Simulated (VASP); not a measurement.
Pd: single point with PBE

System: Pd, a slab with vacuum.

```
CELL_PARAMETERS angstrom
2.78969 0.00000 0.00000
-1.39484 2.41594 0.00000
0.00000 0.00000 22.83330
ATOMIC_POSITIONS crystal
Pd 0.00000 0.00000 0.35063
Pd 0.33333 0.66667 0.45053
Pd 0.66667 0.33333 0.54947
Pd 0.00000 0.00000 0.64937
```

```json
{
 "Program": "VASP 6.6.1",
 "Task": "single point",
 "Functional": "PBE",
 "Potentials or basis": "VASP PAW PBE potentials, release 64 (Pd)",
 "Cutoff": "520 eV",
 "k mesh": "17 × 17 × 1",
 "Occupations": "fermi-dirac, width 0.08 eV",
 "Spin": "no spin polarisation",
 "Dipole correction": "yes",
 "Further INCAR settings": "ALGO = Normal; EDIFF = 1e-06; NBANDS = 28"
}
```

The largest force is 0.013 eV/Å. The band gap on the k mesh is zero (bands 20 and 21 overlap by 0.85 eV).

Forces in eV/Å, atoms in the order of the input:
```
Pd   0.000  0.000  0.013
Pd   0.000  0.000 -0.002
Pd   0.000  0.000  0.002
Pd   0.000  0.000 -0.013
```

Levels at points of the mesh, in eV from the Fermi level:
```
           k point  band 16  band 17  band 18  band 19  band 20  band 21  band 22  band 23  band 24  band 25
(0.00, 0.00, 0.00)    -1.15    -1.15    -0.90    -0.90    -0.41    -0.41    -0.08    -0.08     0.50     1.50
```

Run time: 3.9 min on 1 thread of Intel Xeon 8481C, with other jobs on the host, peak memory 0.36 GiB.
